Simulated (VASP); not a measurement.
Input of a VASP 6.6.1 run:

The input POSCAR:

```
Co3O4
1.0
    0.0000000000      4.0325000000      4.0325000000
    4.0325000000      0.0000000000      4.0325000000
    4.0325000000      4.0325000000      0.0000000000
Co O
6 8
Direct
    0.6250000000      0.6250000000      0.6250000000
    0.1250000000      0.6250000000      0.6250000000
    0.6250000000      0.6250000000      0.1250000000
    0.6250000000      0.1250000000      0.6250000000
    0.0000000000      0.0000000000      0.0000000000
    0.2500000000      0.2500000000      0.2500000000
    0.3880000000      0.3880000000      0.3880000000
    0.4140000000      0.8620000000      0.8620000000
    0.3880000000      0.3880000000      0.8360000000
    0.8620000000      0.4140000000      0.8620000000
    0.8360000000      0.3880000000      0.3880000000
    0.8620000000      0.8620000000      0.8620000000
    0.3880000000      0.8360000000      0.3880000000
    0.8620000000      0.8620000000      0.4140000000
```

The input INCAR.step1:

```
PREC = Accurate
ENCUT = 520
ISMEAR = -1
SIGMA = 0.05
LREAL = F
LASPH = T
NELM = 150
ISPIN = 2
MAGMOM = 3 3 3 3 -3 -3 0 0 0 0 0 0 0 0
LMAXMIX = 4
NBANDS = 68
GGA = PE
ALGO = Normal
EDIFF = 1E-4
LWAVE = T
LCHARG = F
```

INCAR.step2

```
PREC = Accurate
ENCUT = 520
EDIFF = 1E-6
ISMEAR = -1
SIGMA = 0.05
LREAL = F
LASPH = T
NELM = 150
ALGO = Normal
ISIF = 2
LWAVE = F
LCHARG = F
ISPIN = 2
MAGMOM = 3 3 3 3 -3 -3 0 0 0 0 0 0 0 0
LORBIT = 11
LMAXMIX = 4
METAGGA = R2SCAN
LMIXTAU = T
NBANDS = 68
ISTART = 1
```

KPOINTS

```
Automatic mesh
0
Gamma
  6 6 6
```

Potentials or basis: VASP PAW PBE potentials, release 64 (Co, O).

Launch:

```console
$ cat potpaw_PBE.64/Co/POTCAR potpaw_PBE.64/O/POTCAR > POTCAR
$ cp INCAR.step1 INCAR
$ mpirun -np 1 vasp_std > vasp.out
$ cp INCAR.step2 INCAR
$ mpirun -np 1 vasp_std > vasp.out
```

Problem. Predict the band gap on the k mesh.

Solution. 1.12 eV (least direct gap 1.19 eV).

Problem. Estimate the largest force.

Solution. 0.053 eV/Å.

Problem. Estimate the site moments.

Solution. Co -0.06, -2.56 (each value once); O -0.06 μB.

Problem. Predict the pressure.

Solution. -1.5 GPa.

Forces on the atoms (eV/Å):
```
Co   0.000  0.000  0.000
Co   0.000  0.000  0.000
Co   0.000  0.000  0.000
Co   0.000  0.000  0.000
Co   0.000  0.000  0.000
Co   0.000  0.000  0.000
O    0.031  0.031  0.031
O   -0.031  0.031  0.031
O   -0.031 -0.031  0.031
O    0.031 -0.031  0.031
O    0.031 -0.031 -0.031
O   -0.031 -0.031 -0.031
O   -0.031  0.031 -0.031
O    0.031  0.031 -0.031
```

Caveat: the PAW data sets were made with another functional, which shifts forces and pressure a little. A k mesh can miss the band edges.

The r2SCAN single point behind this (14 atoms in its input) needed 36 min (wall time) on one MPI rank of virtual AMD Turin. The host was shared, so the time is rough.
